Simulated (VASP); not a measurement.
Input of a VASP 6.6.1 run:

Contents of INCAR:

```
SYSTEM = MgO
ALGO = Normal
EDIFF = 1E-6
ENCUT = 600
GGA = PE
GGA_COMPAT = .FALSE.
ISIF = 2
ISMEAR = 0
IVDW = 12
LASPH = .TRUE.
LCHARG = .FALSE.
LREAL = .FALSE.
LWAVE = .FALSE.
NBANDS = 11
NELM = 120
PREC = Accurate
SIGMA = 0.02
```

File KPOINTS:

```
k-points
0
G
  10 10 10
  0 0 0
```

File POSCAR:

```
MgO
1.0
    0.0000000000      2.1038567492      2.1038567492
    2.1038567492      0.0000000000      2.1038567492
    2.1038567492      2.1038567492      0.0000000000
Mg O
1 1
Direct
    0.0000000000      0.0000000000      0.0000000000
    0.5000000000      0.5000000000      0.5000000000
```

Potentials or basis: VASP PAW PBE potentials, release 64 (Mg, O).

The run is started by

```console
$ cat potpaw_PBE.64/Mg/POTCAR potpaw_PBE.64/O/POTCAR > POTCAR
$ mpirun -np 1 vasp_std > vasp.out
```

Estimate the dispersion energy per atom.

-0.294 eV.

Estimate the pressure.

-1.0 GPa.

What does it give for the band gap on the k mesh?

4.76 eV.

The PBE+D3(BJ) single point behind this (2 atoms in its input) took 5.3 s of wall time on one MPI rank of Intel Xeon 8481C. The host was shared with other jobs, which can slow a run.
